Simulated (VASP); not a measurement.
Wanted: the native input for a VASP 6.6.1 run.

```
Task                   : single point
Functional             : r2SCAN
Potentials or basis    : VASP PAW PBE potentials, release 64 (Pb_d)
Cutoff                 : 550 eV
k mesh                 : 6 × 6 × 6
Occupations            : gaussian, width 0.1 eV
Spin                   : no spin polarisation
Dipole correction      : no
Further INCAR settings : ALGO = Normal; EDIFF = 1e-06; NBANDS = 13
```

Crystal: Pb.

```
CELL_PARAMETERS angstrom
0.00000 2.49475 2.49475
2.49475 0.00000 2.49475
2.49475 2.49475 0.00000
ATOMIC_POSITIONS crystal
Pb 0.00000 0.00000 0.00000
```

The input as run:

POSCAR

```
Pb
1.0
    0.0000000000      2.4947547400      2.4947547400
    2.4947547400      0.0000000000      2.4947547400
    2.4947547400      2.4947547400      0.0000000000
Pb
1
Direct
    0.0000000000      0.0000000000      0.0000000000
```

INCAR.step1

```
SYSTEM = Pb
  PREC = Accurate
  ENCUT = 550
  ISMEAR = 0
  SIGMA = 0.1
  LREAL = .FALSE.
  LASPH = .TRUE.
  NELM = 120
  NBANDS = 13
  GGA = PE
  ALGO = Normal
  EDIFF = 1E-5
  LWAVE = .TRUE.
  LCHARG = .FALSE.
  GGA_COMPAT = .FALSE.
```

INCAR.step2

```
SYSTEM = Pb
  PREC = Accurate
  ENCUT = 550
  EDIFF = 1E-6
  ISMEAR = 0
  SIGMA = 0.1
  LREAL = .FALSE.
  LASPH = .TRUE.
  NELM = 120
  ALGO = Normal
  ISIF = 2
  LWAVE = .FALSE.
  LCHARG = .FALSE.
  METAGGA = R2SCAN
  LMIXTAU = .TRUE.
  NBANDS = 13
  ISTART = 1
  GGA_COMPAT = .FALSE.
```

KPOINTS

```
regular mesh
0
G
  6 6 6
  0 0 0
```

Potentials or basis: VASP PAW PBE potentials, release 64 (Pb_d).

Command:

```console
$ cat potpaw_PBE.64/Pb_d/POTCAR > POTCAR
$ cp INCAR.step1 INCAR
$ mpirun -np 1 vasp_std > vasp.out
$ cp INCAR.step2 INCAR
$ mpirun -np 1 vasp_std > vasp.out
```

It gave:

The pressure is 0.9 GPa. The band gap on the k mesh is zero (bands 7 and 8 overlap by 9.15 eV).

Caveat: the k points lie up to 0.36 Å⁻¹ apart, too coarse for converged energies and pressures of a metal; the PAW data sets were made with another functional, which shifts forces and pressure a little; spin-orbit coupling is left out, which moves the levels of the heavy elements.

It took 42 s on 1 thread of Intel Xeon 8481C, on a shared host, peak memory 0.16 GiB.
